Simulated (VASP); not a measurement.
# Si (P6_422) in VASP: single point with PBE-based screened hybrid with 25 % exact exchange

Aim: the single point of Si with PBE-based screened hybrid with 25 % exact exchange.

Everything below comes from runs of VASP 6.6.1. Logs are shortened: lines on timing, memory, paths and dates and some standing lists are left out, and cuts for length are marked.

### 1 The cell of the first run

It takes space group P6_422 (No. 181, hexagonal). Conventional cell: a = 3.906 Å, b = 3.906 Å, c = 4.117 Å, α = 90.00°, β = 90.00°, γ = 120.00°. Within 3.2 Å of Si (site symmetry 222) lie 4 Si at 2.39 Å.

### 2 Single point, PBE-based screened hybrid with 25 % exact exchange

Input file POSCAR:

```
Si
1.0
    3.9057500000      0.0000000000      0.0000000000
   -1.9528700000      3.3824800000      0.0000000000
    0.0000000000      0.0000000000      4.1166600000
Si
3
Direct
    0.0000000000      0.5000000000      0.3333300000
    0.5000000000      0.5000000000      0.6666700000
    0.5000000000      0.0000000000      0.0000000000
```

Input file INCAR.step1:

```
PREC = Accurate
ENCUT = 520
EDIFF = 1E-5
ISMEAR = -1
SIGMA = 0.05
LREAL = False
LASPH = True
NELM = 60
ALGO = Normal
ISIF = 2
LWAVE = True
LCHARG = False
GGA = PE
NBANDS = 13
```

Input file INCAR.step2:

```
PREC = Accurate
ENCUT = 520
EDIFF = 1E-7
ISMEAR = -1
SIGMA = 0.05
LREAL = False
LASPH = True
NELM = 60
ALGO = Normal
ISIF = 2
LWAVE = False
LCHARG = False
GGA = PE
LHFCALC = True
AEXX = 0.25
HFSCREEN = 0.6
PRECFOCK = Normal
ISTART = 1
NBANDS = 13
```

Input file KPOINTS:

```
regular mesh
0
Gamma
  4 4 4
```

Potentials or basis: VASP PAW PBE potentials, release 64 (Si).

Started as:

```console
$ cat potpaw_PBE.64/Si/POTCAR > POTCAR
$ cp INCAR.step1 INCAR
$ mpirun -np 1 vasp_std > vasp.out
$ cp INCAR.step2 INCAR
$ mpirun -np 1 vasp_std > vasp.out
```

OUTCAR:

```text
PREC = Accurate
   ENCUT = 520
   EDIFF = 1E-7
   ISMEAR = -1
   LREAL = False
   LASPH = True
   NELM = 60
   ISIF = 2
   GGA = PE
   LHFCALC = True
   AEXX = 0.25
   HFSCREEN = 0.6
   PRECFOCK = Normal
   ISTART = 1

 ion  position               nearest neighbor table
   1  0.000  0.500  0.333-   3 2.39   3 2.39   2 2.39   2 2.39
   2  0.500  0.500  0.667-   3 2.39   3 2.39   1 2.39   1 2.39
   3  0.500  0.000  0.000-   2 2.39   2 2.39   1 2.39   1 2.39

  LATTYP: Found a hexagonal cell.
 ALAT       =     3.9057500000
 C/A-ratio  =     1.0539998720

  Lattice vectors:

 A1 = (   3.9057500000,   0.0000000000,   0.0000000000)
 A2 = (  -1.9528700000,   3.3824800000,   0.0000000000)
 A3 = (   0.0000000000,   0.0000000000,   4.1166600000)

Analysis of symmetry for initial positions (statically):
=====================================================================
 Subroutine PRICEL returns:
 Original cell was already a primitive cell.

 Routine SETGRP: Setting up the symmetry group for a
 hexagonal supercell.

 Subroutine GETGRP returns: Found  4 space group operations
 (whereof  4 operations were pure point group operations)
 out of a pool of 24 trial point group operations.

The static configuration has the point symmetry D_2 .

Analysis of symmetry for dynamics (positions and initial velocities):
=====================================================================
 Subroutine PRICEL returns:
 Original cell was already a primitive cell.

 Routine SETGRP: Setting up the symmetry group for a
 hexagonal supercell.

 Subroutine GETGRP returns: Found  4 space group operations
 (whereof  4 operations were pure point group operations)
 out of a pool of 24 trial point group operations.

The dynamic configuration has the point symmetry D_2 .

 Subroutine INISYM returns: Found  4 space group operations
 (whereof  4 operations are pure point group operations),
 and found     1 'primitive' translations

----------------------------------------------------------------------------------------

                                     Primitive cell

  volume of cell :      54.3857

  direct lattice vectors                    reciprocal lattice vectors
     3.905750000  0.000000000  0.000000000     0.256032772  0.147820156  0.000000000
    -1.952870000  3.382480000  0.000000000     0.000000000  0.295641068  0.000000000
     0.000000000  0.000000000  4.116660000     0.000000000  0.000000000  0.242915373

  length of vectors
     3.905750000  3.905748608  4.116660000     0.295640963  0.295641068  0.242915373

  position of ions in fractional coordinates (direct lattice)
     0.000000000  0.500000000  0.333330000
     0.500000000  0.500000000  0.666670000
     0.500000000  0.000000000  0.000000000

  ion indices of the primitive-cell ions
   primitive index   ion index
                 1           1
                 2           2
                 3           3

----------------------------------------------------------------------------------------

 KPOINTS: regular mesh

Automatic generation of k-mesh.
 Grid dimensions read from file:
 generate k-points for:    4    4    4

 Generating k-lattice:

  Cartesian coordinates                     Fractional coordinates (reciprocal lattice)
     0.064008193  0.036955039  0.000000000     0.250000000  0.000000000  0.000000000
     0.000000000  0.073910267  0.000000000     0.000000000  0.250000000  0.000000000
     0.000000000  0.000000000  0.060728843     0.000000000  0.000000000  0.250000000

  Length of vectors
     0.073910241  0.073910267  0.060728843

  Shift w.r.t. Gamma in fractional coordinates (k-lattice)
     0.000000000  0.000000000  0.000000000

 Subroutine IBZKPT returns following result:
 ===========================================

 Found     21 irreducible k-points:

 Following reciprocal coordinates:
            Coordinates               Weight
  0.000000  0.000000  0.000000      1.000000
  0.250000 -0.000000  0.000000      4.000000
  0.000000  0.250000  0.000000      2.000000
  0.500000 -0.000000  0.000000      2.000000
  0.000000  0.500000  0.000000      1.000000
  0.250000  0.250000  0.000000      4.000000
[... 13 lines left out ...]
  0.250000  0.250000  0.500000      4.000000
  0.500000  0.250000  0.500000      2.000000
   k-points           NKPTS =     21   k-points in BZ     NKDIM =     64   number of bands    NBANDS=     13
   number of dos      NEDOS =    301   number of ions     NIONS =      3
   total plane-waves  NPLWV =  28800
   dimension x,y,z NGX =    30 NGY =   30 NGZ =   32
   dimension x,y,z NGXF=    60 NGYF=   60 NGZF=   64
   ions per type =               3
   NGX,Y,Z   is equivalent  to a cutoff of  12.77, 12.77, 12.92 a.u.
   NGXF,Y,Z  is equivalent  to a cutoff of  25.54, 25.54, 25.85 a.u.
 SYSTEM =  unknown system
   PREC   = accura    normal or accurate (medium, high low for compatibility)
   ISTART =      1    job   : 0-new  1-cont  2-samecut
   ICHARG =      0    charge: 1-file 2-atom 10-const
   ISPIN  =      1    spin polarized calculation?
   LNONCOLLINEAR =      F non collinear calculations
   LSORBIT =      F    spin-orbit coupling
   LASPH  =      T    aspherical Exc in radial PAW
   ENCUT  =  520.0 eV  38.22 Ry    6.18 a.u.   7.26  7.26  7.65*2*pi/ulx,y,z
   NELM   =     60;   NELMIN=  2; NELMDL=  0     # of ELM steps
   EDIFF  = 0.1E-06   stopping-criterion for ELM
   LREAL  =      F    real-space projection
   EDIFFG = 0.1E-05   stopping-criterion for IOM
   NSW    =      0    number of steps for IOM
   IBRION =     -1    ionic relax: 0-MD 1-quasi-New 2-CG
   NFREE  =      0    steps in history (QN), initial steepest desc. (CG)
   ISIF   =      2    stress and relaxation
   ISYM   =      3    0-nonsym 1-usesym 2-fastsym
   POTIM  = 0.5000    time-step for ionic-motion
   TEBEG  =    0.0;   TEEND  =   0.0 temperature during run
   PSTRESS=    0.0 pullay stress
   NELECT =      12.0000    total number of electrons
   NUPDOWN=      -1.0000    fix difference up-down
   EMIN   =  10.00;   EMAX   =-10.00  energy-range for DOS
   EFERMI =   0.00;   METHOD = LEGACY
   ISMEAR =    -1;   SIGMA  =   0.05  broadening in eV -4-tet -1-fermi 0-gaus
   EFERMI_NEDOS =   21; number of points for ismear=-14 and -15
   IALGO  =     38    algorithm
   IMIX   =      1    mixing-type and parameters
     AMIX     =   0.40;   BMIX     =  1.00
     AMIX_MAG =   1.60;   BMIX_MAG =  1.00
  volume/ion in A,a.u.               =      18.13       122.34
  Fermi-wavevector in a.u.,A,eV,Ry     =   0.989252  1.869416 13.314932  0.978620
  Thomas-Fermi vector in A             =   2.120838
   LORBIT       =      0    0 simple, 1 ext, 2 COOP (PROOUT), +10 PAW based schemes
   GGA     = PE    functional components
   LHFCALC =     T    Hartree Fock is set to
   PRECFOCK=normal    Normal, Fast or Accurate (Low or Medium for compatibility)
   ENCUT4O =  -1.0   cutoff for four orbital integrals eV
   NKREDX  =     1    reduce k-point grid by
   NKREDY  =     1    reduce k-point grid by
   NKREDZ  =     1    reduce k-point grid by
   AEXX    =    0.2500 exact exchange contribution
   HFSCREEN=    0.6000 screening length (either q_TF or 0.3 A-1)
   HFSCREENC=   0.6000 screening length for correlation (either q_TF or 0.3 A-1)
   ENCUTFOCK=  -1.0 apply spherical cutoff to Coloumb kernel
   IVDW    =     0    specifies the selected vdW correction
   LEPSILON=     F    determine dielectric tensor
   LRPA    =     F    only Hartree local field effects (RPA)
 non-spin polarized calculation
  energy-cutoff  :      520.00
  volume of cell :       54.39
 maximum number of plane-waves:      1480
 NGX is ok and might be reduce to    30

 number of electron      12.0000000 magnetization

 Free energy of the ion-electron system (eV)
  ---------------------------------------------------
  ext. energy  EPLUGINS =         0.00000000
  ---------------------------------------------------
  free energy    TOTEN  =       -16.52244154 eV

  energy without entropy =      -16.51801709  energy(sigma->0) =      -16.52022932

 E-fermi :   7.2280     XC(G=0):  -8.8727

 val. band max:        6.7386407978   @ k =   0.0000   0.0000   0.5000
 cond. band min:       7.3093669110   @ k =   0.5000  -0.0000   0.5000
 fundamental gap:      0.5707261132
 Fermi energy:         7.2280472059

 k-point     1 :       0.0000    0.0000    0.0000
  band No.  band energies     occupation
      1      -6.4244      2.00000
      2       1.8286      2.00000
      3       1.8286      2.00000
      4       3.7053      2.00000
      5       6.4476      2.00000
      6       6.4477      2.00000
      7       8.2505      0.00000
      8       8.2506      0.00000
      9      10.9966      0.00000
     10      12.5328      0.00000
     11      12.5328      0.00000
     12      13.2791      0.00000
     13      15.1549      0.00000

 k-point     2 :       0.2500   -0.0000    0.0000
  band No.  band energies     occupation
      1      -5.6598      2.00000
      2       0.2345      2.00000
      3       2.2159      2.00000
      4       3.4110      2.00000
      5       4.6189      2.00000
      6       5.2456      2.00000
      7       9.2108      0.00000
      8      10.0308      0.00000
      9      11.1716      0.00000
     10      11.5533      0.00000
     11      13.1636      0.00000
     12      13.3325      0.00000
     13      13.7855      0.00000

 k-point     3 :       0.0000    0.2500    0.0000
  band No.  band energies     occupation
      1      -5.6598      2.00000
      2       0.2345      2.00000
      3       2.2159      2.00000
      4       3.4110      2.00000
      5       4.6190      2.00000
      6       5.2456      2.00000
      7       9.2108      0.00000
      8      10.0309      0.00000
      9      11.1716      0.00000
     10      11.5533      0.00000
     11      13.1635      0.00000
     12      13.3325      0.00000
     13      13.7855      0.00000

 k-point     4 :       0.5000   -0.0000    0.0000
  band No.  band energies     occupation
      1      -4.0092      2.00000
      2      -2.4781      2.00000
      3       2.5699      2.00000
      4       3.8872      2.00000
      5       4.2590      2.00000
      6       5.2044      2.00000
      7       7.3152      0.29806
      8       7.8741      0.00000
      9      11.8042      0.00000
     10      12.4689      0.00000
     11      13.0972      0.00000
     12      13.8149      0.00000
     13      15.7886      0.00000

 k-point     5 :       0.0000    0.5000    0.0000
  band No.  band energies     occupation
      1      -4.0091      2.00000
      2      -2.4781      2.00000
      3       2.5699      2.00000
      4       3.8873      2.00000
      5       4.2590      2.00000
      6       5.2044      2.00000
      7       7.3152      0.29760
      8       7.8741      0.00000
      9      11.8042      0.00000
     10      12.4689      0.00000
     11      13.0972      0.00000
     12      13.8149      0.00000
     13      15.7886      0.00000
[... 209 lines left out ...]
 k-point    19 :       0.0000    0.5000    0.5000
  band No.  band energies     occupation
      1      -2.5463      2.00000
      2      -1.2665      2.00000
      3      -1.0516      2.00000
      4       1.0903      2.00000
      5       4.8965      2.00000
      6       5.3712      2.00000
      7       7.3094      0.32830
      8       7.8613      0.00001
      9      14.0701      0.00000
     10      14.8210      0.00000
     11      15.9234      0.00000
     12      15.9423      0.00000
     13      17.1173      0.00000

 k-point    20 :       0.2500    0.2500    0.5000
  band No.  band energies     occupation
      1      -2.5168      2.00000
      2      -2.0118      2.00000
      3       0.1977      2.00000
      4       1.6376      2.00000
      5       3.0687      2.00000
      6       3.8064      2.00000
      7      10.7452      0.00000
      8      10.8514      0.00000
      9      11.7535      0.00000
     10      12.1681      0.00000
     11      15.1988      0.00000
     12      15.2251      0.00000
     13      16.6295      0.00000

 k-point    21 :       0.5000    0.2500    0.5000
  band No.  band energies     occupation
      1      -2.5169      2.00000
      2      -2.0117      2.00000
      3       0.1978      2.00000
      4       1.6375      2.00000
      5       3.0686      2.00000
      6       3.8064      2.00000
      7      10.7453      0.00000
      8      10.8513      0.00000
      9      11.7535      0.00000
     10      12.1681      0.00000
     11      15.1988      0.00000
     12      15.2250      0.00000
     13      16.6295      0.00000

------------------------ aborting loop because EDIFF is reached ----------------------------------------

  FORCE on cell =-STRESS in cart. coord.  units (eV):
  Direction    XX          YY          ZZ          XY          YZ          ZX
  --------------------------------------------------------------------------------------
  -------------------------------------------------------------------------------------
  Total       -0.2646334     -0.2642319     -0.9516682     -0.0000004      0.0000000      0.0000000
  in kB       -7.7959776     -7.7841488    -28.0357038     -0.0000115      0.0000000      0.0000000
  external PRESSURE =     -14.5386101 kB  Pullay stress =       0.0000000 kB

 VOLUME and BASIS-vectors are now :
 -----------------------------------------------------------------------------
  energy-cutoff  :      520.00
  volume of cell :       54.39
      direct lattice vectors                 reciprocal lattice vectors
     3.905750000  0.000000000  0.000000000     0.256032772  0.147820156  0.000000000
    -1.952870000  3.382480000  0.000000000     0.000000000  0.295641068  0.000000000
     0.000000000  0.000000000  4.116660000     0.000000000  0.000000000  0.242915373

 POSITION                                       TOTAL-FORCE (eV/Angst)
 -----------------------------------------------------------------------------------
     -0.97644      1.69124      1.37221        -0.000000      0.000000      0.000244
      0.97644      1.69124      2.74445         0.000000      0.000000     -0.000244
      1.95287      0.00000      0.00000         0.000000      0.000000      0.000000
 -----------------------------------------------------------------------------------
    total drift:                                0.000000      0.000000     -0.000001

  FREE ENERGIE OF THE ION-ELECTRON SYSTEM (eV)
  ---------------------------------------------------
  free  energy   TOTEN  =       -16.5224415430 eV

  energy  without entropy=      -16.5180170894  energy(sigma->0) =      -16.52022932
```

Run time: 12 min. Hardware: 1 thread of AMD EPYC 9755, shared host; peak memory 0.24 GiB.

Results:

* Free energy: -16.5224 eV
* Pressure: -1.5 GPa
* Band gap on the k mesh: zero (bands 6 and 7 overlap by 0.06 eV)

Stress tensor (GPa, compression positive):
```
-0.78  0.00  0.00
 0.00 -0.78  0.00
 0.00  0.00 -2.80
```

Levels at points of the mesh, in eV from the Fermi level:
| k point | band 4 | band 5 | band 6 | band 7 | band 8 | band 9 |
| --- | --- | --- | --- | --- | --- | --- |
| (0.00, 0.00, 0.00) | -3.52 | -0.78 | -0.78 | 1.02 | 1.02 | 3.77 |
| (0.50, 0.00, 0.00) | -3.34 | -2.97 | -2.02 | 0.09 | 0.65 | 4.58 |
| (0.00, 0.50, 0.00) | -3.34 | -2.97 | -2.02 | 0.09 | 0.65 | 4.58 |
| (0.00, 0.00, 0.50) | -1.80 | -0.49 | 0.14 | 1.78 | 2.51 | 2.51 |
| (0.50, 0.00, 0.50) | -6.14 | -2.33 | -1.86 | 0.08 | 0.63 | 6.84 |
| (0.00, 0.50, 0.50) | -6.14 | -2.33 | -1.86 | 0.08 | 0.63 | 6.84 |

Caveat: the k points lie up to 0.46 Å⁻¹ apart; the PAW data sets were made with another functional, which shifts forces and pressure a little.

The gap in the log of VASP goes by the Fermi energy; the results here count the filled bands.